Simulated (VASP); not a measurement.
# ZrS (Fm-3m) in VASP: a series of runs, part 2 of 2

VASP 6.6.1. Earlier steps stand in the parts before.

### Step 3. Single point, LDA, collinear spin (14.63 Å³/atom)

Contents of INCAR:

```
PREC = Accurate
ENCUT = 520
EDIFF = 1E-7
ISMEAR = 0
SIGMA = 0.15
LREAL = False
LASPH = True
NELM = 150
ALGO = Normal
ISIF = 2
LWAVE = False
LCHARG = True
ISPIN = 2
MAGMOM = 1 0
LORBIT = 11
NUPDOWN = 1.0
LMAXMIX = 4
GGA = CA
LELF = True
LVHAR = True
NBANDS = 20
```

Contents of KPOINTS:

```
Automatic mesh
0
Gamma
  16 16 16
```

Contents of POSCAR:

```
ZrS
1.0
    0.0000000000      2.4459881587      2.4459881587
    2.4459881587      0.0000000000      2.4459881587
    2.4459881587      2.4459881587      0.0000000000
Zr S
1 1
Direct
    0.0000000000      0.0000000000      0.0000000000
    0.5000000000      0.5000000000      0.5000000000
```

Potentials or basis: VASP PAW LDA potentials, release 64 (Zr_sv, S).

Launch:

```console
cat potpaw_LDA.64/Zr_sv/POTCAR potpaw_LDA.64/S/POTCAR > POTCAR
mpirun -np 1 vasp_std > vasp.out
```

OUTCAR:

```text
PREC = Accurate
   ENCUT = 520
   EDIFF = 1E-7
   ISMEAR = 0
   LREAL = False
   LASPH = True
   NELM = 150
   ISIF = 2
   ISPIN = 2
   LORBIT = 11
   NUPDOWN = 1.0
   GGA = CA

 ion  position               nearest neighbor table
   1  0.000  0.000  0.000-   2 2.45   2 2.45   2 2.45   2 2.45   2 2.45   2 2.45
   2  0.500  0.500  0.500-   1 2.45   1 2.45   1 2.45   1 2.45   1 2.45   1 2.45

  LATTYP: Found a face centered cubic cell.
 ALAT       =     4.8919763174

  Lattice vectors:

 A1 = (   0.0000000000,   2.4459881587,   2.4459881587)
 A2 = (   2.4459881587,   0.0000000000,   2.4459881587)
 A3 = (   2.4459881587,   2.4459881587,   0.0000000000)

Analysis of symmetry for initial positions (statically):
=====================================================================
 Subroutine PRICEL returns:
 Original cell was already a primitive cell.

 Routine SETGRP: Setting up the symmetry group for a
 face centered cubic supercell.

 Subroutine GETGRP returns: Found 48 space group operations
 (whereof 48 operations were pure point group operations)
 out of a pool of 48 trial point group operations.

The static configuration has the point symmetry O_h .

Analysis of symmetry for dynamics (positions and initial velocities):
=====================================================================
 Subroutine PRICEL returns:
 Original cell was already a primitive cell.

 Routine SETGRP: Setting up the symmetry group for a
 face centered cubic supercell.

 Subroutine GETGRP returns: Found 48 space group operations
 (whereof 48 operations were pure point group operations)
 out of a pool of 48 trial point group operations.

The dynamic configuration has the point symmetry O_h .

Analysis of structural, dynamic, and magnetic symmetry:
=====================================================================
 Subroutine PRICEL returns:
 Original cell was already a primitive cell.

 Routine SETGRP: Setting up the symmetry group for a
 face centered cubic supercell.

 Subroutine GETGRP returns: Found 48 space group operations
 (whereof 48 operations were pure point group operations)
 out of a pool of 48 trial point group operations.

The overall configuration has the point symmetry O_h .

 Subroutine INISYM returns: Found 48 space group operations
 (whereof 48 operations are pure point group operations),
 and found     1 'primitive' translations

----------------------------------------------------------------------------------------

                                     Primitive cell

  volume of cell :      29.2680

  direct lattice vectors                    reciprocal lattice vectors
     0.000000000  2.445988159  2.445988159    -0.204416362  0.204416362  0.204416362
     2.445988159  0.000000000  2.445988159     0.204416362 -0.204416362  0.204416362
     2.445988159  2.445988159  0.000000000     0.204416362  0.204416362 -0.204416362

  length of vectors
     3.459149627  3.459149627  3.459149627     0.354059524  0.354059524  0.354059524

  position of ions in fractional coordinates (direct lattice)
     0.000000000  0.000000000  0.000000000
     0.500000000  0.500000000  0.500000000

  ion indices of the primitive-cell ions
[... 66 lines left out ...]
   PREC   = accura    normal or accurate (medium, high low for compatibility)
   ISTART =      0    job   : 0-new  1-cont  2-samecut
   ICHARG =      2    charge: 1-file 2-atom 10-const
   ISPIN  =      2    spin polarized calculation?
   LNONCOLLINEAR =      F non collinear calculations
   LSORBIT =      F    spin-orbit coupling
   LASPH  =      T    aspherical Exc in radial PAW
   ENCUT  =  520.0 eV  38.22 Ry    6.18 a.u.   6.43  6.43  6.43*2*pi/ulx,y,z
   NELM   =    150;   NELMIN=  2; NELMDL= -5     # of ELM steps
   EDIFF  = 0.1E-06   stopping-criterion for ELM
   LREAL  =      F    real-space projection
   EDIFFG = 0.1E-05   stopping-criterion for IOM
   NSW    =      0    number of steps for IOM
   IBRION =     -1    ionic relax: 0-MD 1-quasi-New 2-CG
   NFREE  =      0    steps in history (QN), initial steepest desc. (CG)
   ISIF   =      2    stress and relaxation
   ISYM   =      2    0-nonsym 1-usesym 2-fastsym
   POTIM  = 0.5000    time-step for ionic-motion
   TEBEG  =    0.0;   TEEND  =   0.0 temperature during run
   PSTRESS=    0.0 pullay stress
   NELECT =      18.0000    total number of electrons
   NUPDOWN=       1.0000    fix difference up-down
   EMIN   =  10.00;   EMAX   =-10.00  energy-range for DOS
   EFERMI =   0.00;   METHOD = LEGACY
   ISMEAR =     0;   SIGMA  =   0.15  broadening in eV -4-tet -1-fermi 0-gaus
   EFERMI_NEDOS =   21; number of points for ismear=-14 and -15
   IALGO  =     38    algorithm
   IMIX   =      4    mixing-type and parameters
     AMIX     =   0.40;   BMIX     =  1.00
     AMIX_MAG =   1.60;   BMIX_MAG =  1.00
  volume/ion in A,a.u.               =      14.63        98.76
  Fermi-wavevector in a.u.,A,eV,Ry     =   1.392199  2.630875 26.371058  1.938218
  Thomas-Fermi vector in A             =   2.515965
   LORBIT       =     11    0 simple, 1 ext, 2 COOP (PROOUT), +10 PAW based schemes
   GGA     = CA    functional components
   LHFCALC =     F    Hartree Fock is set to
   AEXX    =    0.0000 exact exchange contribution
   IVDW    =     0    specifies the selected vdW correction
   LEPSILON=     F    determine dielectric tensor
   LRPA    =     F    only Hartree local field effects (RPA)
 spin polarized calculation
 Gauss-broadening in eV      SIGMA  =   0.15
  energy-cutoff  :      520.00
  volume of cell :       29.27
 maximum number of plane-waves:       817
 NGX is ok and might be reduce to    28

 number of electron      17.9999999 magnetization       1.0000000

 Free energy of the ion-electron system (eV)
  ---------------------------------------------------
  ext. energy  EPLUGINS =         0.00000000
  ---------------------------------------------------
  free energy    TOTEN  =       -16.36855343 eV

  energy without entropy =      -16.35721338  energy(sigma->0) =      -16.36288341

 E-fermi :  12.3757     XC(G=0): -12.5554

 val. band max:       14.0405757415   @ k =   0.3750   0.2500   0.0000
 cond. band min:      12.4042366870   @ k =   0.1250   0.0625   0.0000
 fundamental gap:     -1.6363390546
 Fermi energy:        14.0430712543

 spin component 1

 k-point     1 :       0.0000    0.0000    0.0000
  band No.  band energies     occupation
      1     -35.9421      1.00000
      2     -14.0805      1.00000
      3     -14.0805      1.00000
      4     -14.0805      1.00000
      5      -3.4506      1.00000
      6       9.7915      1.00000
[... 541 lines left out ...]
     19      30.7213      0.00000
     20      32.1138      0.00000

 [... further k-points ...]

 spin component 2

 k-point     1 :       0.0000    0.0000    0.0000
  band No.  band energies     occupation
      1     -35.6344      1.00000
      2     -13.7330      1.00000
      3     -13.7330      1.00000
      4     -13.7330      1.00000
      5      -3.1974      1.00000
      6      10.0292      1.00000
[... 541 lines left out ...]
     19      31.0536      0.00000
     20      32.4343      0.00000

 [... further k-points ...]

------------------------ aborting loop because EDIFF is reached ----------------------------------------

  FORCE on cell =-STRESS in cart. coord.  units (eV):
  Direction    XX          YY          ZZ          XY          YZ          ZX
  --------------------------------------------------------------------------------------
  -------------------------------------------------------------------------------------
  Total        6.3501441      6.3501441      6.3501441      0.0000000      0.0000000      0.0000000
  in kB      347.6170852    347.6170852    347.6170852      0.0000000      0.0000000      0.0000000
  external PRESSURE =     347.6170852 kB  Pullay stress =       0.0000000 kB

 VOLUME and BASIS-vectors are now :
 -----------------------------------------------------------------------------
  energy-cutoff  :      520.00
  volume of cell :       29.27
      direct lattice vectors                 reciprocal lattice vectors
     0.000000000  2.445988159  2.445988159    -0.204416362  0.204416362  0.204416362
     2.445988159  0.000000000  2.445988159     0.204416362 -0.204416362  0.204416362
     2.445988159  2.445988159  0.000000000     0.204416362  0.204416362 -0.204416362

 POSITION                                       TOTAL-FORCE (eV/Angst)
 -----------------------------------------------------------------------------------
      0.00000      0.00000      0.00000         0.000000     -0.000000     -0.000000
      2.44599      2.44599      2.44599        -0.000000      0.000000      0.000000
 -----------------------------------------------------------------------------------
    total drift:                                0.000000      0.000000      0.000000

  FREE ENERGIE OF THE ION-ELECTRON SYSTEM (eV)
  ---------------------------------------------------
  free  energy   TOTEN  =       -16.3685534323 eV

  energy  without entropy=      -16.3572133791  energy(sigma->0) =      -16.36288341

 total charge

# of ion       s       p       d       tot
------------------------------------------
    1        2.163   6.012   2.016  10.191
    2        1.322   2.562   0.000   3.884
--------------------------------------------------
tot          3.485   8.574   2.016  14.075

 magnetization (x)

# of ion       s       p       d       tot
------------------------------------------
    1        0.009   0.005   0.542   0.556
    2        0.005   0.060   0.000   0.066
--------------------------------------------------
tot          0.015   0.065   0.542   0.622
```

OSZICAR:

```text
N       E                     dE             d eps       ncg     rms          rms(c)
DAV:   1     0.126742177943E+03    0.12674E+03   -0.91026E+03 11608   0.874E+02
DAV:   2    -0.116091542413E+02   -0.13835E+03   -0.13148E+03 13604   0.256E+02
DAV:   3    -0.169572560397E+02   -0.53481E+01   -0.52784E+01 16084   0.434E+01
DAV:   4    -0.170716523017E+02   -0.11440E+00   -0.11425E+00 14908   0.559E+00
DAV:   5    -0.170730797841E+02   -0.14275E-02   -0.14274E-02 15804   0.538E-01    0.249E+01
DAV:   6    -0.163949137752E+02    0.67817E+00   -0.74495E-01 14176   0.743E+00    0.122E+01
DAV:   7    -0.163677604307E+02    0.27153E-01   -0.17082E-01 15892   0.260E+00    0.467E+00
DAV:   8    -0.163670921952E+02    0.66824E-03   -0.27613E-02 13928   0.124E+00    0.235E+00
DAV:   9    -0.163683044620E+02   -0.12123E-02   -0.31004E-03 14248   0.376E-01    0.391E-01
DAV:  10    -0.163685462826E+02   -0.24182E-03   -0.26854E-04 13760   0.136E-01    0.186E-01
DAV:  11    -0.163685460102E+02    0.27238E-06   -0.10872E-04 13408   0.741E-02    0.795E-02
DAV:  12    -0.163685543489E+02   -0.83388E-05   -0.20549E-05 12988   0.337E-02    0.255E-02
DAV:  13    -0.163685535681E+02    0.78081E-06   -0.23905E-06 13628   0.815E-03    0.709E-03
DAV:  14    -0.163685534143E+02    0.15378E-06   -0.33258E-07 12948   0.433E-03    0.401E-03
DAV:  15    -0.163685534323E+02   -0.17942E-07   -0.38092E-08  6936   0.125E-03
   1 F= -.16368553E+02 E0= -.16362883E+02  d E =-.113401E-01  mag=     1.0000
```

Run time: 96 s. Hardware: 1 thread of Intel Xeon 6975P-C (Granite Rapids), shared host; peak memory 0.25 GiB.

What came out:

```yaml
Free_energy: -16.3686 eV
Pressure: 34.8 GPa
Net_moment: 1.00 μB per cell
Site_moments: Zr +0.56; S +0.07 μB
Valence_electrons_inside_the_program's_atomic_spheres: Zr 10.19; S 3.88
```

Caveat: the cell stands under pressure; the total moment is fixed, so each spin has its own Fermi level and the state may be an excited one.
